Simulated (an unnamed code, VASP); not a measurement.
## Two plane-wave programs on B2C

```
CELL_PARAMETERS angstrom
1.29145 -3.82573 0.00000
1.29145 3.82573 0.00000
0.00000 0.00000 3.41188
ATOMIC_POSITIONS crystal
B 0.50000 0.50000 0.24668
B 0.50000 0.50000 0.75332
C 0.00000 0.00000 0.50000
```

Alike in both runs: task relaxation of cell and atoms; functional PBE; k mesh 14 × 14 × 10; occupations gaussian, width 0.1 eV; no spin polarisation.

|  | VASP | unnamed code |
| --- | --- | --- |
| version | VASP 6.6.1 | unnamed code |
| potentials or method | VASP PAW PBE potentials, release 64 (B, C) | scalar-relativistic, plane waves, PAW |
| plane-wave cutoff (eV) | 600 | 420 |
| valence electrons in the cell | 10 | 10 |

The unnamed code gave:

| Quantity | Value |
| --- | --- |
| gap on the k mesh at the Fermi level, each at its own relaxed structure (eV) | none |
| relaxed volume (Å³/atom) | 11.51 |
| relaxed length of the cell vector where the two differ most in proportion (Å) | 4.117 |

Estimate VASP's values.

gap on the k mesh at the Fermi level, each at its own relaxed structure (eV): none; relaxed volume (Å³/atom): 11.26; relaxed length of the cell vector where the two differ most in proportion (Å): 4.037.

A gap of «none» marks a metal or a gap that the smearing closes.

How long it took:

|  | VASP | unnamed code |
| --- | --- | --- |
| wall time | not given | 63 s |
| run on | 1 core | 1 thread |
| processor | AMD EPYC 7R13 (Zen 3) | Intel Xeon at 2.7 GHz |
| launch command | `mpirun -np 1 vasp_std > vasp.out` | `dft run input.yaml --threads 1 --pin off --max-ram 2560MiB --backend cpu --events-out ev --progress --plain --runs-dir out` |

Each run was timed once on a host shared with other jobs, which can slow it. The unnamed code's time covers its whole relaxation, of 9 steps. The unnamed code was a development build.
